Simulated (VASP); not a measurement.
# VN2 (I4/mcm) in VASP: further runs

Runs on VN2. Level: PBEsol. Tasks: single point.

Everything below comes from runs of VASP 6.6.1. Logs are shortened: lines on timing, memory, paths and dates and some standing lists are left out, and cuts for length are marked.

### 1 The cell of the first run

It takes space group I4/mcm (No. 140, tetragonal). Conventional cell: a = 4.498 Å, b = 4.498 Å, c = 4.406 Å, α = 90.00°, β = 90.00°, γ = 90.00°. V (site symmetry 422) has 8 N at 2.12 Å and 2 V at 2.20 Å within 2.8 Å. N (site symmetry m2m) has 1 N at 1.45 Å within 1.9 Å.

### 2 Single point, PBEsol

The input, INCAR:

```
PREC = Accurate
ENCUT = 520
EDIFF = 1E-7
ISMEAR = 0
SIGMA = 0.15
LREAL = F
LASPH = T
NELM = 100
ALGO = Normal
ISIF = 2
LWAVE = F
LCHARG = F
GGA = PS
NBANDS = 32
```

The input, KPOINTS:

```
regular mesh
0
Gamma
  18 18 18
```

The input, POSCAR:

```
VN2
1.0
   -2.2489116819      2.2489116819      2.2031660740
    2.2489116819     -2.2489116819      2.2031660740
    2.2489116819      2.2489116819     -2.2031660740
V N
2 4
Direct
    0.2500000000      0.2500000000      0.0000000000
    0.7500000000      0.7500000000      0.0000000000
    0.1142608421      0.6142608421      0.7285216842
    0.6142608421      0.8857391579      0.5000000000
    0.8857391579      0.3857391579      0.2714783158
    0.3857391579      0.1142608421      0.5000000000
```

Potentials or basis: VASP PAW PBE potentials, release 64 (V_sv, N).

Launch:

```bash
cat potpaw_PBE.64/V_sv/POTCAR potpaw_PBE.64/N/POTCAR > POTCAR
mpirun -np 1 vasp_std > vasp.out
```

OUTCAR:

```text
PREC = Accurate
   ENCUT = 520
   EDIFF = 1E-7
   ISMEAR = 0
   LREAL = F
   LASPH = T
   NELM = 100
   ISIF = 2
   GGA = PS

 ion  position               nearest neighbor table
   1  0.250  0.250  0.000-   4 2.12   6 2.12   6 2.12   4 2.12   3 2.12   5 2.12   3 2.12   5 2.12
                             2 2.20   2 2.20
   2  0.750  0.750  0.000-   6 2.12   4 2.12   4 2.12   6 2.12   5 2.12   3 2.12   5 2.12   3 2.12
                             1 2.20   1 2.20
   3  0.114  0.614  0.729-   5 1.45   1 2.12   2 2.12   2 2.12   1 2.12
   4  0.614  0.886  0.500-   6 1.45   2 2.12   1 2.12   2 2.12   1 2.12
   5  0.886  0.386  0.271-   3 1.45   2 2.12   1 2.12   2 2.12   1 2.12
   6  0.386  0.114  0.500-   4 1.45   1 2.12   2 2.12   1 2.12   2 2.12

  LATTYP: Found a body centered tetragonal cell.
 ALAT       =     4.4978233638
 C/A-ratio  =     0.9796587797

  Lattice vectors:

 A1 = (  -2.2489116819,   2.2489116819,   2.2031660740)
 A2 = (   2.2489116819,  -2.2489116819,   2.2031660740)
 A3 = (   2.2489116819,   2.2489116819,  -2.2031660740)

Analysis of symmetry for initial positions (statically):
=====================================================================
 Subroutine PRICEL returns:
 Original cell was already a primitive cell.

 Routine SETGRP: Setting up the symmetry group for a
 body centered tetragonal supercell.

 Subroutine GETGRP returns: Found 16 space group operations
 (whereof  8 operations were pure point group operations)
 out of a pool of 16 trial point group operations.

The static configuration has the point symmetry C_4h.
 The point group associated with its full space group is D_4h.

Analysis of symmetry for dynamics (positions and initial velocities):
=====================================================================
 Subroutine PRICEL returns:
 Original cell was already a primitive cell.

 Routine SETGRP: Setting up the symmetry group for a
 body centered tetragonal supercell.

 Subroutine GETGRP returns: Found 16 space group operations
 (whereof  8 operations were pure point group operations)
 out of a pool of 16 trial point group operations.

The dynamic configuration has the point symmetry C_4h.
 The point group associated with its full space group is D_4h.

 Subroutine INISYM returns: Found 16 space group operations
 (whereof  8 operations are pure point group operations),
 and found     1 'primitive' translations

----------------------------------------------------------------------------------------

                                     Primitive cell

  volume of cell :      44.5710

  direct lattice vectors                    reciprocal lattice vectors
    -2.248911682  2.248911682  2.203166074     0.000000000  0.222329762  0.226946124
     2.248911682 -2.248911682  2.203166074     0.222329762  0.000000000  0.226946124
     2.248911682  2.248911682 -2.203166074     0.222329762  0.222329762  0.000000000

  length of vectors
     3.868998353  3.868998353  3.868998353     0.317702795  0.317702795  0.314421765

  position of ions in fractional coordinates (direct lattice)
     0.250000000  0.250000000  0.000000000
     0.750000000  0.750000000  0.000000000
     0.114260842  0.614260842  0.728521684
     0.614260842  0.885739158  0.500000000
     0.885739158  0.385739158  0.271478316
     0.385739158  0.114260842  0.500000000

  ion indices of the primitive-cell ions
   primitive index   ion index
                 1           1
                 2           2
                 3           3
                 4           4
                 5           5
                 6           6

----------------------------------------------------------------------------------------

 KPOINTS: regular mesh

Automatic generation of k-mesh.
 Grid dimensions read from file:
 generate k-points for:   18   18   18

 Generating k-lattice:

  Cartesian coordinates                     Fractional coordinates (reciprocal lattice)
     0.000000000  0.012351653  0.012608118     0.055555556  0.000000000  0.000000000
     0.012351653  0.000000000  0.012608118     0.000000000  0.055555556  0.000000000
     0.012351653  0.012351653  0.000000000     0.000000000  0.000000000  0.055555556

  Length of vectors
     0.017650155  0.017650155  0.017467876

  Shift w.r.t. Gamma in fractional coordinates (k-lattice)
     0.000000000  0.000000000  0.000000000

 Subroutine IBZKPT returns following result:
 ===========================================

 Found    480 irreducible k-points:

 Following reciprocal coordinates:
            Coordinates               Weight
  0.000000  0.000000  0.000000      1.000000
  0.055556 -0.000000  0.000000      8.000000
  0.111111 -0.000000  0.000000      8.000000
  0.166667 -0.000000  0.000000      8.000000
  0.222222 -0.000000  0.000000      8.000000
  0.277778 -0.000000  0.000000      8.000000
[... 16 lines left out ...]
 -0.277778  0.055556 -0.000000     16.000000
 -0.222222  0.055556 -0.000000     16.000000
 [... further k-points ...]
   k-points           NKPTS =    480   k-points in BZ     NKDIM =    480   number of bands    NBANDS=     32
   number of dos      NEDOS =    301   number of ions     NIONS =      6
   total plane-waves  NPLWV =  27000
   dimension x,y,z NGX =    30 NGY =   30 NGZ =   30
   dimension x,y,z NGXF=    60 NGYF=   60 NGZF=   60
   ions per type =               2   4
   NGX,Y,Z   is equivalent  to a cutoff of  12.89, 12.89, 12.89 a.u.
   NGXF,Y,Z  is equivalent  to a cutoff of  25.78, 25.78, 25.78 a.u.
 SYSTEM =  unknown system
   PREC   = accura    normal or accurate (medium, high low for compatibility)
   ISTART =      0    job   : 0-new  1-cont  2-samecut
   ICHARG =      2    charge: 1-file 2-atom 10-const
   ISPIN  =      1    spin polarized calculation?
   LNONCOLLINEAR =      F non collinear calculations
   LSORBIT =      F    spin-orbit coupling
   LASPH  =      T    aspherical Exc in radial PAW
   ENCUT  =  520.0 eV  38.22 Ry    6.18 a.u.   7.19  7.19  7.19*2*pi/ulx,y,z
   NELM   =    100;   NELMIN=  2; NELMDL= -5     # of ELM steps
   EDIFF  = 0.1E-06   stopping-criterion for ELM
   LREAL  =      F    real-space projection
   EDIFFG = 0.1E-05   stopping-criterion for IOM
   NSW    =      0    number of steps for IOM
   IBRION =     -1    ionic relax: 0-MD 1-quasi-New 2-CG
   NFREE  =      0    steps in history (QN), initial steepest desc. (CG)
   ISIF   =      2    stress and relaxation
   ISYM   =      2    0-nonsym 1-usesym 2-fastsym
   POTIM  = 0.5000    time-step for ionic-motion
   TEBEG  =    0.0;   TEEND  =   0.0 temperature during run
   PSTRESS=    0.0 pullay stress
   NELECT =      46.0000    total number of electrons
   NUPDOWN=      -1.0000    fix difference up-down
   EMIN   =  10.00;   EMAX   =-10.00  energy-range for DOS
   EFERMI =   0.00;   METHOD = LEGACY
   ISMEAR =     0;   SIGMA  =   0.15  broadening in eV -4-tet -1-fermi 0-gaus
   EFERMI_NEDOS =   21; number of points for ismear=-14 and -15
   IALGO  =     38    algorithm
   IMIX   =      4    mixing-type and parameters
     AMIX     =   0.40;   BMIX     =  1.00
     AMIX_MAG =   1.60;   BMIX_MAG =  1.00
  volume/ion in A,a.u.               =       7.43        50.13
  Fermi-wavevector in a.u.,A,eV,Ry     =   1.654411  3.126384 37.240180  2.737076
  Thomas-Fermi vector in A             =   2.742683
   LORBIT       =      0    0 simple, 1 ext, 2 COOP (PROOUT), +10 PAW based schemes
   GGA     = PS    functional components
   LHFCALC =     F    Hartree Fock is set to
   AEXX    =    0.0000 exact exchange contribution
   IVDW    =     0    specifies the selected vdW correction
   LEPSILON=     F    determine dielectric tensor
   LRPA    =     F    only Hartree local field effects (RPA)
 non-spin polarized calculation
 Gauss-broadening in eV      SIGMA  =   0.15
  energy-cutoff  :      520.00
  volume of cell :       44.57
 maximum number of plane-waves:      1236
 NGX is ok and might be reduce to    30

 number of electron      45.9999992 magnetization

 Free energy of the ion-electron system (eV)
  ---------------------------------------------------
  ext. energy  EPLUGINS =         0.00000000
  ---------------------------------------------------
  free energy    TOTEN  =       -55.29401442 eV

  energy without entropy =      -55.28231132  energy(sigma->0) =      -55.28816287

 E-fermi :  11.3648     XC(G=0): -14.0943

 val. band max:       11.3547800132   @ k =   0.3889   0.1111   0.1111
 cond. band min:      11.3657165454   @ k =   0.2778   0.2222   0.1667
 fundamental gap:      0.0109365323
 Fermi energy:        11.3648077110

 k-point     1 :       0.0000    0.0000    0.0000
  band No.  band energies     occupation
      1     -53.8031      2.00000
      2     -53.3259      2.00000
      3     -28.6999      2.00000
      4     -27.7078      2.00000
      5     -27.7078      2.00000
      6     -27.4546      2.00000
[... 24 lines left out ...]
     31      14.1964      0.00000
     32      16.5501      0.00000

 k-point     2 :       0.0556   -0.0000    0.0000
  band No.  band energies     occupation
      1     -53.7996      2.00000
      2     -53.3296      2.00000
      3     -28.6840      2.00000
      4     -27.7065      2.00000
      5     -27.7063      2.00000
      6     -27.4570      2.00000
[... 24 lines left out ...]
     31      14.2039      0.00000
     32      16.5017      0.00000
[... 733 lines left out ...]
     31      14.7593      0.00000
     32      15.6366      0.00000

 k-point    24 :      -0.2222    0.0556   -0.0000
  band No.  band energies     occupation
      1     -53.7711      2.00000
      2     -53.3597      2.00000
      3     -28.5614      2.00000
      4     -27.7116      2.00000
      5     -27.6931      2.00000
      6     -27.4769      2.00000
[... 24 lines left out ...]
     31      14.6829      0.00000
     32      15.9188      0.00000

 [... further k-points ...]

------------------------ aborting loop because EDIFF is reached ----------------------------------------

  FORCE on cell =-STRESS in cart. coord.  units (eV):
  Direction    XX          YY          ZZ          XY          YZ          ZX
  --------------------------------------------------------------------------------------
  -------------------------------------------------------------------------------------
  Total      -10.9397571    -10.9397571     22.7705255      0.0000000      0.0000000      0.0000000
  in kB     -393.2477377   -393.2477377    818.5243585      0.0000000      0.0000000      0.0000000
  external PRESSURE =      10.6762944 kB  Pullay stress =       0.0000000 kB

 VOLUME and BASIS-vectors are now :
 -----------------------------------------------------------------------------
  energy-cutoff  :      520.00
  volume of cell :       44.57
      direct lattice vectors                 reciprocal lattice vectors
    -2.248911682  2.248911682  2.203166074     0.000000000  0.222329762  0.226946124
     2.248911682 -2.248911682  2.203166074     0.222329762  0.000000000  0.226946124
     2.248911682  2.248911682 -2.203166074     0.222329762  0.222329762  0.000000000

 POSITION                                       TOTAL-FORCE (eV/Angst)
 -----------------------------------------------------------------------------------
      0.00000      0.00000      1.10158         0.000000     -0.000000      0.000000
      0.00000      0.00000      3.30475         0.000000     -0.000000      0.000000
      2.76284      0.51393      0.00000        -0.326387     -0.326387     -0.000000
      1.73499      0.51393      2.20317         0.326387     -0.326387      0.000000
     -0.51393      1.73499      2.20317         0.326387      0.326387      0.000000
      0.51393      1.73499      0.00000        -0.326387      0.326387      0.000000
 -----------------------------------------------------------------------------------
    total drift:                                0.000000     -0.000000      0.000000

  FREE ENERGIE OF THE ION-ELECTRON SYSTEM (eV)
  ---------------------------------------------------
  free  energy   TOTEN  =       -55.2940144218 eV

  energy  without entropy=      -55.2823113202  energy(sigma->0) =      -55.28816287
```

Wall time 5.9 min (1 thread of Intel Xeon 6975P-C (Granite Rapids), shared host); peak memory 0.59 GiB.

Results:

* Free energy: -55.2940 eV
* Pressure: 1.1 GPa
* Largest force: 0.462 eV/Å
* Band gap on the k mesh: zero (bands 23 and 24 overlap by 0.45 eV)

Forces on the atoms (eV/Å):
```
V    0.000  0.000  0.000
V    0.000  0.000  0.000
N   -0.326 -0.326  0.000
N    0.326 -0.326  0.000
N    0.326  0.326  0.000
N   -0.326  0.326  0.000
```

Caveat: the stress differs along the axes, from -39 to 82 GPa; the PAW data sets were made with another functional, which shifts forces and pressure a little; the run has no spin polarisation.

### 3 Single point, PBEsol

This run uses another cell than the first one, of the same volume but with other edges.

Edit INCAR of step 2 so:

```diff
@@ -2,3 +2,3 @@
 ENCUT = 520
-EDIFF = 1E-7
+EDIFF = 1E-6
 ISMEAR = 0
```

The input, KPOINTS:

```
Automatic mesh
0
Gamma
  18 18 18
```

Edit POSCAR of step 2 so:

```diff
@@ -2,5 +2,5 @@
 1.0
-   -2.2489116819      2.2489116819      2.2031660740
-    2.2489116819     -2.2489116819      2.2031660740
-    2.2489116819      2.2489116819     -2.2031660740
+   -2.0047103240      2.0047103240      2.7726099807
+    2.0047103240     -2.0047103240      2.7726099807
+    2.0047103240      2.0047103240     -2.7726099807
 V N
```

Potentials or basis: VASP PAW PBE potentials, release 64 (V_sv, N).

Launch:

```bash
cat potpaw_PBE.64/V_sv/POTCAR potpaw_PBE.64/N/POTCAR > POTCAR
mpirun -np 1 vasp_std > vasp.out
```

Run time: 6.2 min. Hardware: 1 thread of Intel Xeon 6975P-C (Granite Rapids), shared host; peak memory 0.59 GiB.

The run converged. Its results:

```yaml
Free_energy: -55.4497 eV
Pressure: 13.6 GPa
Largest_force: 1.433 eV/Å
Band_gap_on_the_k_mesh: zero (bands 23 and 24 overlap by 0.94 eV)
```

Forces on the atoms (eV/Å):
```
V    0.000  0.000  0.000
V    0.000  0.000  0.000
N    1.013  1.013  0.000
N   -1.013  1.013  0.000
N   -1.013 -1.013  0.000
N    1.013 -1.013  0.000
```

Stress tensor (GPa, compression positive):
```
 45.46   0.00   0.00
  0.00  45.46   0.00
  0.00   0.00 -50.12
```

Levels at points of the mesh, in eV from the Fermi level:
```
           k point  band 19  band 20  band 21  band 22  band 23  band 24  band 25  band 26  band 27  band 28
(0.00, 0.00, 0.00)    -3.95    -3.00    -2.36    -2.36    -1.04     0.65     0.76     0.76     1.48     1.66
(0.50, 0.00, 0.00)    -3.22    -3.22    -2.79    -2.79     0.48     0.48     0.80     0.80     0.93     0.93
(0.50, 0.50, 0.00)    -5.01    -3.99    -2.46    -2.23    -0.44     0.52     1.00     1.51     1.63     2.12
(0.50, 0.50, 0.50)    -5.68    -3.18    -3.18    -1.43    -0.73     0.60     0.90     1.04     1.75     2.39
```

Caveat: the stress differs along the axes, from -50 to 45 GPa; the PAW data sets were made with another functional, which shifts forces and pressure a little; the run has no spin polarisation.
